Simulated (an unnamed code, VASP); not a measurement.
One calculation of MgTe, two programs

```
Mg Te
1.0
     0.00000    3.21943    3.21943
     3.21943    0.00000    3.21943
     3.21943    3.21943    0.00000
Mg Te
1 1
Direct
  0.00000 0.00000 0.00000
  0.75000 0.75000 0.75000
```

Alike in both runs: functional PBEsol; k mesh 8 × 8 × 8; occupations gaussian, width 0.02 eV; no spin polarisation.

The unnamed code relaxed the structure, and its values are those at the end. VASP's run is a single point on that final structure, the one shown.

|  | VASP | unnamed code |
| --- | --- | --- |
| version | VASP 6.6.1 | unnamed code |
| potentials or method | VASP PAW PBE potentials, release 64 (Mg, Te), cutoff 600 eV | scalar-relativistic, plane waves, PAW |
| valence electrons in the cell | 8 | 26 |

|  | VASP | unnamed code | unnamed code less VASP |
| --- | --- | --- | --- |
| gap on the k mesh at the Fermi level (eV) | 2.35 | 2.35 | -0.002 |
| least direct gap on the mesh (eV) | 2.35 | 2.35 | -0.002 |
| pressure (GPa) | 0.0 | 0.0 | -0.04 |

VASP's potentials were made for PBE, not for PBEsol. VASP's potentials hold 8 valence electrons a cell and the unnamed code's 26, so a difference there can come from the potentials and not from the codes.

Neither program's run includes spin-orbit coupling.

Run times:

- unnamed code: 4.5 s of wall time on 4 threads of an Arm Neoverse V1, started by `dft run input.yaml --threads 4 --pin off --max-ram 9216MiB --backend cpu --events-out ev --progress --plain --runs-dir out`.

Each run was timed once on a shared host, so it is rough. The unnamed code's time covers its whole relaxation, of 4 steps. The unnamed code was a development build.
